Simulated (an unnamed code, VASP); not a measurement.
# BN: VASP beside the unnamed code

```
B N
1.0
     0.00000    1.78994    1.78994
     1.78994    0.00000    1.78994
     1.78994    1.78994    0.00000
B N
1 1
Direct
  0.00000 0.00000 0.00000
  0.25000 0.25000 0.25000
```

Alike in both runs: functional LDA; k mesh 12 × 12 × 12; occupations gaussian, width 0.02 eV; no spin polarisation.

The unnamed code relaxed the structure, and its values are those at the end. VASP's run is a single point on that final structure, the one shown.

|  | VASP | unnamed code |
| --- | --- | --- |
| version | VASP 6.6.1 | unnamed code |
| potentials or method | VASP PAW LDA potentials, release 64 (B, N), cutoff 600 eV | scalar-relativistic, plane waves, PAW |
| valence electrons in the cell | 8 | 8 |

```csv
,VASP,unnamed code,unnamed code less VASP
gap on the k mesh at the Fermi level (eV),4.38,4.39,+0.011
least direct gap on the mesh (eV),8.82,8.83,+0.006
pressure (GPa),1.0,0.0,-1.01
```

LDA's correlation is that of Perdew and Zunger in VASP and of Perdew and Wang (1992) in the unnamed code.

Run times:

|  | VASP | unnamed code |
| --- | --- | --- |
| wall time | not given | 0.66 s |
| run on | 1 core | 2 threads |
| processor | Intel Xeon Platinum 8488C (Sapphire Rapids) | Intel Xeon 6975P-C (Granite Rapids) |
| launch command | `mpirun -np 1 vasp_std > vasp.out` | `dft run input.yaml --threads 2 --pin off --max-ram 6144MiB --backend cpu --events-out ev --progress --plain --runs-dir out` |

Each run was timed once on a shared host, so it is rough. The unnamed code's time covers its whole relaxation, of 2 steps. The unnamed code was a development build.
